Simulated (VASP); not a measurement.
# GaAsSe3 (R-3c) in VASP: single point with PBE

Aim: the single point of GaAsSe3 with PBE.

Program: VASP 6.6.1. These are calculated values, not measurements. Logs are shortened: lines on timing, memory, paths and dates and some standing lists are left out, and cuts for length are marked.

## Step 1: The cell of the first run

The structure is trigonal, space group R-3c (No. 167). Conventional cell: a = 6.935 Å, b = 6.935 Å, c = 23.083 Å, α = 90.00°, β = 90.00°, γ = 120.00°. Ga (site symmetry -3) has 6 Se at 3.03 Å within 4.0 Å. Within 3.0 Å of As (site symmetry 32) lie 3 Se at 2.26 Å. Se (site symmetry 2) has 1 As at 2.26 Å and 2 Ga at 3.03 Å within 3.1 Å.

The cell was built from a structure type or drawn by symmetry, and may not be a known phase.

## Step 2: Single point, PBE

Contents of INCAR:

```
  ALGO = Normal
  EDIFF = 1E-6
  ENCUT = 500
  GGA = PE
  GGA_COMPAT = False
  ISIF = 2
  ISMEAR = 0
  LASPH = True
  LCHARG = False
  LREAL = False
  LWAVE = False
  NBANDS = 47
  NELM = 120
  PREC = Accurate
  SIGMA = 0.15
```

Contents of KPOINTS:

```
k-points
0
Gamma
  2 2 2
```

Contents of POSCAR:

```
GaAsSe3
1.0
    3.4673111607      2.0018530320      7.6942926608
   -3.4673111607      2.0018530320      7.6942926608
    0.0000000000     -4.0037060640      7.6942926608
Ga As Se
2 2 6
Direct
    0.0000000000      0.0000000000      0.0000000000
    0.5000000000      0.5000000000      0.5000000000
    0.2500000000      0.2500000000      0.2500000000
    0.7500000000      0.7500000000      0.7500000000
    0.9245184921      0.2500000000      0.5754815079
    0.5754815079      0.9245184921      0.2500000000
    0.2500000000      0.5754815079      0.9245184921
    0.0754815079      0.7500000000      0.4245184921
    0.4245184921      0.0754815079      0.7500000000
    0.7500000000      0.4245184921      0.0754815079
```

Potentials or basis: VASP PAW PBE potentials, release 64 (Ga_d, As, Se).

On the command line:

```sh
cat potpaw_PBE.64/Ga_d/POTCAR potpaw_PBE.64/As/POTCAR potpaw_PBE.64/Se/POTCAR > POTCAR
mpirun -np 1 vasp_std > vasp.out
```

OUTCAR:

```text
EDIFF = 1E-6
   ENCUT = 500
   GGA = PE
   ISIF = 2
   ISMEAR = 0
   LASPH = True
   LREAL = False
   NELM = 120
   PREC = Accurate

 ion  position               nearest neighbor table
   1  0.000  0.000  0.000-
   2  0.500  0.500  0.500-
   3  0.250  0.250  0.250-   6 2.26   5 2.26   7 2.26
   4  0.750  0.750  0.750-   9 2.26   8 2.26  10 2.26
   5  0.925  0.250  0.575-   3 2.26
   6  0.575  0.925  0.250-   3 2.26
   7  0.250  0.575  0.925-   3 2.26
   8  0.075  0.750  0.425-   4 2.26
   9  0.425  0.075  0.750-   4 2.26
  10  0.750  0.425  0.075-   4 2.26

  LATTYP: Found a trigonal (rhomboedric) cell.
 ALAT       =     8.6736267960
 COS(alpha) =     0.6803945566

  Lattice vectors:

 A1 = (   3.4673111607,   2.0018530320,   7.6942926608)
 A2 = (  -3.4673111607,   2.0018530320,   7.6942926608)
 A3 = (   0.0000000000,  -4.0037060640,   7.6942926608)

Analysis of symmetry for initial positions (statically):
=====================================================================
 Subroutine PRICEL returns:
 Original cell was already a primitive cell.

 Routine SETGRP: Setting up the symmetry group for a
 trigonal (rhombohedral) supercell.

 Subroutine GETGRP returns: Found 12 space group operations
 (whereof  6 operations were pure point group operations)
 out of a pool of 12 trial point group operations.

The static configuration has the point symmetry S_6 .
 The point group associated with its full space group is D_3d.

Analysis of symmetry for dynamics (positions and initial velocities):
=====================================================================
 Subroutine PRICEL returns:
 Original cell was already a primitive cell.

 Routine SETGRP: Setting up the symmetry group for a
 trigonal (rhombohedral) supercell.

 Subroutine GETGRP returns: Found 12 space group operations
 (whereof  6 operations were pure point group operations)
 out of a pool of 12 trial point group operations.

The dynamic configuration has the point symmetry S_6 .
 The point group associated with its full space group is D_3d.

 Subroutine INISYM returns: Found 12 space group operations
 (whereof  6 operations are pure point group operations),
 and found     1 'primitive' translations

----------------------------------------------------------------------------------------

                                     Primitive cell

  volume of cell :     320.4387

  direct lattice vectors                    reciprocal lattice vectors
     3.467311161  2.001853032  7.694292661     0.144203960  0.083256195  0.043322154
    -3.467311161  2.001853032  7.694292661    -0.144203960  0.083256195  0.043322154
     0.000000000 -4.003706064  7.694292661     0.000000000 -0.166512390  0.043322154

  length of vectors
     8.673626796  8.673626796  8.673626796     0.172055762  0.172055762  0.172055762

  position of ions in fractional coordinates (direct lattice)
     0.000000000  0.000000000  0.000000000
     0.500000000  0.500000000  0.500000000
     0.250000000  0.250000000  0.250000000
     0.750000000  0.750000000  0.750000000
     0.924518492  0.250000000  0.575481508
     0.575481508  0.924518492  0.250000000
     0.250000000  0.575481508  0.924518492
     0.075481508  0.750000000  0.424518492
     0.424518492  0.075481508  0.750000000
     0.750000000  0.424518492  0.075481508

  ion indices of the primitive-cell ions
   primitive index   ion index
                 1           1
                 2           2
                 3           3
                 4           4
                 5           5
                 6           6
                 7           7
                 8           8
                 9           9
                10          10

----------------------------------------------------------------------------------------

 KPOINTS: k-points

Automatic generation of k-mesh.
 Grid dimensions read from file:
 generate k-points for:    2    2    2

 Generating k-lattice:

  Cartesian coordinates                     Fractional coordinates (reciprocal lattice)
     0.072101980  0.041628098  0.021661077     0.500000000  0.000000000  0.000000000
    -0.072101980  0.041628098  0.021661077     0.000000000  0.500000000  0.000000000
     0.000000000 -0.083256195  0.021661077     0.000000000  0.000000000  0.500000000

  Length of vectors
     0.086027881  0.086027881  0.086027881

  Shift w.r.t. Gamma in fractional coordinates (k-lattice)
     0.000000000  0.000000000  0.000000000

 Subroutine IBZKPT returns following result:
 ===========================================

 Found      4 irreducible k-points:

 Following reciprocal coordinates:
            Coordinates               Weight
  0.000000  0.000000  0.000000      1.000000
  0.500000 -0.000000 -0.000000      3.000000
  0.500000  0.500000 -0.000000      3.000000
  0.500000  0.500000  0.500000      1.000000
   k-points           NKPTS =      4   k-points in BZ     NKDIM =      4   number of bands    NBANDS=     47
   number of dos      NEDOS =    301   number of ions     NIONS =     10
   total plane-waves  NPLWV = 262144
   dimension x,y,z NGX =    64 NGY =   64 NGZ =   64
   dimension x,y,z NGXF=   128 NGYF=  128 NGZF=  128
   ions per type =               2   2   6
   NGX,Y,Z   is equivalent  to a cutoff of  12.27, 12.27, 12.27 a.u.
   NGXF,Y,Z  is equivalent  to a cutoff of  24.53, 24.53, 24.53 a.u.
 SYSTEM =  unknown system
   PREC   = accura    normal or accurate (medium, high low for compatibility)
   ISTART =      0    job   : 0-new  1-cont  2-samecut
   ICHARG =      2    charge: 1-file 2-atom 10-const
   ISPIN  =      1    spin polarized calculation?
   LNONCOLLINEAR =      F non collinear calculations
   LSORBIT =      F    spin-orbit coupling
   LASPH  =      T    aspherical Exc in radial PAW
   ENCUT  =  500.0 eV  36.75 Ry    6.06 a.u.  15.81 15.81 15.81*2*pi/ulx,y,z
   NELM   =    120;   NELMIN=  2; NELMDL= -5     # of ELM steps
   EDIFF  = 0.1E-05   stopping-criterion for ELM
   LREAL  =      F    real-space projection
   EDIFFG = 0.1E-04   stopping-criterion for IOM
   NSW    =      0    number of steps for IOM
   IBRION =     -1    ionic relax: 0-MD 1-quasi-New 2-CG
   NFREE  =      0    steps in history (QN), initial steepest desc. (CG)
   ISIF   =      2    stress and relaxation
   ISYM   =      2    0-nonsym 1-usesym 2-fastsym
   POTIM  = 0.5000    time-step for ionic-motion
   TEBEG  =    0.0;   TEEND  =   0.0 temperature during run
   PSTRESS=    0.0 pullay stress
   NELECT =      72.0000    total number of electrons
   NUPDOWN=      -1.0000    fix difference up-down
   EMIN   =  10.00;   EMAX   =-10.00  energy-range for DOS
   EFERMI =   0.00;   METHOD = LEGACY
   ISMEAR =     0;   SIGMA  =   0.15  broadening in eV -4-tet -1-fermi 0-gaus
   EFERMI_NEDOS =   21; number of points for ismear=-14 and -15
   IALGO  =     38    algorithm
   IMIX   =      4    mixing-type and parameters
     AMIX     =   0.40;   BMIX     =  1.00
     AMIX_MAG =   1.60;   BMIX_MAG =  1.00
  volume/ion in A,a.u.               =      32.04       216.24
  Fermi-wavevector in a.u.,A,eV,Ry     =   0.995262  1.880772 13.477198  0.990546
  Thomas-Fermi vector in A             =   2.127270
   LORBIT       =      0    0 simple, 1 ext, 2 COOP (PROOUT), +10 PAW based schemes
   GGA     = PE    functional components
   LHFCALC =     F    Hartree Fock is set to
   AEXX    =    0.0000 exact exchange contribution
   IVDW    =     0    specifies the selected vdW correction
   LEPSILON=     F    determine dielectric tensor
   LRPA    =     F    only Hartree local field effects (RPA)
 non-spin polarized calculation
 Gauss-broadening in eV      SIGMA  =   0.15
  energy-cutoff  :      500.00
  volume of cell :      320.44
 maximum number of plane-waves:      8182
 NGX is ok and might be reduce to    64
   NGX = 31   NGY = 31   NGZ = 31

 number of electron      71.9999997 magnetization

 Free energy of the ion-electron system (eV)
  ---------------------------------------------------
  ext. energy  EPLUGINS =         0.00000000
  ---------------------------------------------------
  free energy    TOTEN  =       -35.10652146 eV

  energy without entropy =      -35.09758400  energy(sigma->0) =      -35.10205273

 E-fermi :   1.6106     XC(G=0):  -8.0641

 val. band max:        1.4048765909   @ k =   0.5000   0.5000  -0.0000
 cond. band min:       1.7616986153   @ k =   0.0000   0.0000   0.0000
 fundamental gap:      0.3568220243
 Fermi energy:         1.6105552576

 k-point     1 :       0.0000    0.0000    0.0000
  band No.  band energies     occupation
      1     -13.3953      2.00000
      2     -13.2452      2.00000
      3     -12.8050      2.00000
      4     -12.8050      2.00000
      5     -12.7715      2.00000
      6     -12.7715      2.00000
[... 39 lines left out ...]
     46       5.5690      0.00000
     47       5.6916      0.00000

 k-point     2 :       0.5000   -0.0000   -0.0000
  band No.  band energies     occupation
      1     -13.2612      2.00000
      2     -13.2612      2.00000
      3     -12.7891      2.00000
      4     -12.7891      2.00000
      5     -12.7623      2.00000
      6     -12.7623      2.00000
[... 39 lines left out ...]
     46       5.7322      0.00000
     47       6.3541      0.00000

 k-point     3 :       0.5000    0.5000   -0.0000
  band No.  band energies     occupation
      1     -13.2610      2.00000
      2     -13.2600      2.00000
      3     -12.7981      2.00000
      4     -12.7844      2.00000
      5     -12.7715      2.00000
      6     -12.7618      2.00000
[... 39 lines left out ...]
     46       5.9198      0.00000
     47       5.9632      0.00000

 k-point     4 :       0.5000    0.5000    0.5000
  band No.  band energies     occupation
      1     -13.3215      2.00000
      2     -13.3215      2.00000
      3     -12.7884      2.00000
      4     -12.7884      2.00000
      5     -12.7884      2.00000
      6     -12.7884      2.00000
[... 39 lines left out ...]
     46       6.1922      0.00000
     47       6.1930      0.00000

------------------------ aborting loop because EDIFF is reached ----------------------------------------

  FORCE on cell =-STRESS in cart. coord.  units (eV):
  Direction    XX          YY          ZZ          XY          YZ          ZX
  --------------------------------------------------------------------------------------
  -------------------------------------------------------------------------------------
  Total        0.6680827      0.6680827      0.5876871     -0.0000000     -0.0000000      0.0000000
  in kB        3.3403796      3.3403796      2.9384058     -0.0000000     -0.0000000      0.0000000
  external PRESSURE =       3.2063883 kB  Pullay stress =       0.0000000 kB

 VOLUME and BASIS-vectors are now :
 -----------------------------------------------------------------------------
  energy-cutoff  :      500.00
  volume of cell :      320.44
      direct lattice vectors                 reciprocal lattice vectors
     3.467311161  2.001853032  7.694292661     0.144203960  0.083256195  0.043322154
    -3.467311161  2.001853032  7.694292661    -0.144203960  0.083256195  0.043322154
     0.000000000 -4.003706064  7.694292661     0.000000000 -0.166512390  0.043322154

 POSITION                                       TOTAL-FORCE (eV/Angst)
 -----------------------------------------------------------------------------------
      0.00000      0.00000      0.00000         0.000000      0.000000     -0.000000
      0.00000      0.00000     11.54144         0.000000      0.000000     -0.000000
      0.00000      0.00000      5.77072         0.000000      0.000000     -0.000000
      0.00000      0.00000     17.31216         0.000000      0.000000     -0.000000
      2.33877      0.04715     13.46501        -0.054582     -0.094539     -0.000000
     -1.21022      2.00185     13.46501         0.109164      0.000000      0.000000
     -1.12855     -2.04901     13.46501        -0.054582      0.094539     -0.000000
     -2.33877     -0.04715      9.61787         0.054582      0.094539     -0.000000
      1.21022     -2.00185      9.61787        -0.109164      0.000000     -0.000000
      1.12855      2.04901      9.61787         0.054582     -0.094539     -0.000000
 -----------------------------------------------------------------------------------
    total drift:                               -0.000000      0.000000      0.000000

  FREE ENERGIE OF THE ION-ELECTRON SYSTEM (eV)
  ---------------------------------------------------
  free  energy   TOTEN  =       -35.1065214562 eV

  energy  without entropy=      -35.0975839981  energy(sigma->0) =      -35.10205273
```

Run time: 65 s. Hardware: 1 thread of Intel Xeon 6975P-C (Granite Rapids), shared host; peak memory 0.57 GiB.

Results:

| Property | Result |
| --- | --- |
| Free energy | -35.1065 eV |
| Pressure | 0.3 GPa |
| Largest force | 0.109 eV/Å |
| Band gap on the k mesh | 0.36 eV (least direct gap 0.50 eV) |

Forces on the atoms (eV/Å):
```
Ga   0.000  0.000  0.000
Ga   0.000  0.000  0.000
As   0.000  0.000  0.000
As   0.000  0.000  0.000
Se  -0.055 -0.095  0.000
Se   0.109  0.000  0.000
Se  -0.055  0.095  0.000
Se   0.055  0.095  0.000
Se  -0.109  0.000  0.000
Se   0.055 -0.095  0.000
```

Caveat: the k points lie up to 0.54 Å⁻¹ apart. A k mesh can miss the band edges.
